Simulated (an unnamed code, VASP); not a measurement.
**One calculation of SiC, two programs**

```xyz
2
Lattice="0.0000 2.1644 2.1644 2.1644 0.0000 2.1644 2.1644 2.1644 0.0000" Properties=species:S:1:pos:R:3 pbc="T T T"
Si    0.0000    0.0000    0.0000
C     1.0822    1.0822    1.0822
```

Alike in both runs: functional LDA; k mesh 13 × 13 × 13; occupations fermi-dirac, width 0.02 eV; no spin polarisation.

The unnamed code relaxed the structure, and its values are those at the end. VASP's run is a single point on that final structure, the one shown.

|  | VASP | unnamed code |
| --- | --- | --- |
| version | VASP 6.6.1 | unnamed code |
| potentials or method | VASP PAW LDA potentials, release 64 (Si, C) | PAW with the unnamed code's default frozen-core files, scalar-relativistic |
| plane-wave cutoff (eV) | 520 | 420 |
| valence electrons in the cell | 8 | 8 |

|  | VASP | unnamed code | unnamed code less VASP |
| --- | --- | --- | --- |
| pressure (GPa) | 0.4 | 0.0 | -0.42 |

LDA's correlation is that of Perdew and Zunger in VASP and of Perdew and Wang (1992) in the unnamed code.

How long it took:

|  | unnamed code | VASP |
| --- | --- | --- |
| wall time | 3.3 s | not given |
| run on | 2 threads | 1 core |
| processor | Arm Neoverse V2 | AMD EPYC 9R45 (Zen 5) |
| launch command | `dft run input.yaml --threads 2 --pin off --max-ram 4096MiB --backend cpu --events-out ev --progress --plain --runs-dir out` | `mpirun -np 1 vasp_std > vasp.out` |

Each run was timed once on a shared host, so it is rough. The unnamed code's time covers its whole relaxation, of 4 steps. The unnamed code was a development build. These times show the scale of the cost.
